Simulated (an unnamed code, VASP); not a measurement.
## W in VASP and in the unnamed code

```xyz
6
Lattice="3.1348 0.0000 0.0000 0.0000 3.1348 0.0000 0.0000 0.0000 23.8371" Properties=species:S:1:pos:R:3 pbc="T T T"
W     0.7837    0.7837    8.1584
W     2.3511    2.3511    9.5391
W     0.7837    0.7837   11.1560
W     2.3511    2.3511   12.6811
W     0.7837    0.7837   14.2980
W     2.3511    2.3511   15.6787
```

Alike in both runs: functional LDA; k mesh 13 × 13 × 1; occupations fermi-dirac, width 0.08 eV; no spin polarisation.

The unnamed code relaxed the structure, and its values are those at the end. VASP's run is a single point on that final structure, the one shown.

```csv
,VASP,unnamed code
version,VASP 6.6.1,unnamed code
potentials or method,"VASP PAW LDA potentials, release 64 (W_sv), cutoff 520 eV","all-electron LAPW, scalar-relativistic"
```

The unnamed code gave:

```
rms of the force components (eV/Å) : 0.003
```

Question: Estimate VASP's values.

Answer: rms of the force components (eV/Å): 0.050.

LDA's correlation is that of Perdew and Zunger in VASP and of Perdew and Wang (1992) in the unnamed code. The unnamed code ran all-electron here, and VASP with PAW potentials.

Spin-orbit coupling is off throughout.

Run times:

- unnamed code: 263 s of wall time on 2 threads of an Intel Xeon 6975P-C (Granite Rapids), started by `dft run input.yaml --threads 2 --pin off --max-ram 4096MiB --backend cpu --events-out ev --progress --plain --runs-dir out`.

Each run was timed once on a shared host, so it is rough. The unnamed code's time covers its whole relaxation, of 2 steps. The unnamed code was a development build.
